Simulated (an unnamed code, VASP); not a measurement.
# Mg in VASP and in the unnamed code

Contents of INCAR:

```
SYSTEM = Mg
PREC = Accurate ; ENCUT = 600
EDIFF = 1E-6 ; ISMEAR = 0
SIGMA = 0.1 ; LREAL = .FALSE.
LASPH = .TRUE. ; NELM = 80
ALGO = Normal ; ISIF = 3
LWAVE = .FALSE. ; LCHARG = .FALSE.
GGA = PE ; IBRION = 2
NSW = 90 ; EDIFFG = -0.04
```

The input KPOINTS:

```
regular mesh
0
G
  4 4 4
  0 0 0
```

File POSCAR:

```
Mg
1.0
    4.0353322300      0.0000000000      0.0000000000
    0.0000000000      4.0353322300      0.0000000000
    0.0000000000      0.0000000000      4.0353322300
Mg
3
Direct
    0.0000000000      0.5000000000      0.5000000000
    0.5000000000      0.0000000000      0.5000000000
    0.5000000000      0.5000000000      0.0000000000
```

Input for the unnamed code:

```yaml
crystal:
  lattice:
    - [4.03533223, 0.0, 0.0]
    - [0.0, 4.03533223, 0.0]
    - [0.0, 0.0, 4.03533223]
  atoms:
    - { symbol: Mg, position: [0.0, 0.5, 0.5] }
    - { symbol: Mg, position: [0.5, 0.0, 0.5] }
    - { symbol: Mg, position: [0.5, 0.5, 0.0] }
basis:
  ecutwfc: 420
kpoints:
  mp_grid: { grid: [4, 4, 4] }
hamiltonian:
  xc: pbe
scf:
  occupations: { method: gaussian, width: 0.1 }
  lower_state_search: "off"
output:
  forces: true
  stress: true
  eigenvalues: true
relax:
  adjacent_minimum: "off"
  f_tol: 0.04
  max_steps: 70
  cell: { stress_tol: 0.4 }
```

Alike in both runs: task relaxation of cell and atoms; functional PBE; k mesh 4 × 4 × 4; occupations gaussian, width 0.1 eV; no spin polarisation.

|  | VASP | unnamed code |
| --- | --- | --- |
| version | VASP 6.6.1 | unnamed code |
| potentials or method | VASP PAW PBE potentials, release 64 (Mg), cutoff 600 eV | scalar-relativistic, plane waves, PAW |
| valence electrons in the cell | 6 | 30 |

```csv
,VASP,unnamed code,unnamed code less VASP
"gap on the k mesh at the Fermi level, each at its own relaxed structure (eV)",none,none,-
relaxed volume (Å³/atom),28.02,27.91,-0.106
relaxed cell length with the largest relative difference (Å),4.380,4.375,-0.0055
```

A gap of «none» marks a metal or a gap that the smearing closes. VASP's potentials hold 6 valence electrons a cell and the unnamed code's 30, so a difference there can come from the potentials and not from the codes.

The k mesh is coarse, so the values compare programs but aren't converged. Noted on VASP's run: the volume moved by over 15 %; too few bands were computed for a metal, which touches its energy and stress.

Cost of the runs:

|  | VASP | unnamed code |
| --- | --- | --- |
| wall time | not given | 4.6 s |
| run on | 1 core | 1 thread |
| processor | Intel Xeon Platinum 8488C (Sapphire Rapids) | Arm Neoverse V1 |
| launch command | `mpirun -np 1 vasp_std > vasp.out` | `dft run input.yaml --threads 1 --pin off --max-ram 2048MiB --backend cpu --events-out ev --progress --plain --runs-dir out` |

Each run was timed once on a host shared with other jobs, which can slow it. The unnamed code's time covers its whole relaxation, of 5 steps. The unnamed code was a development build.
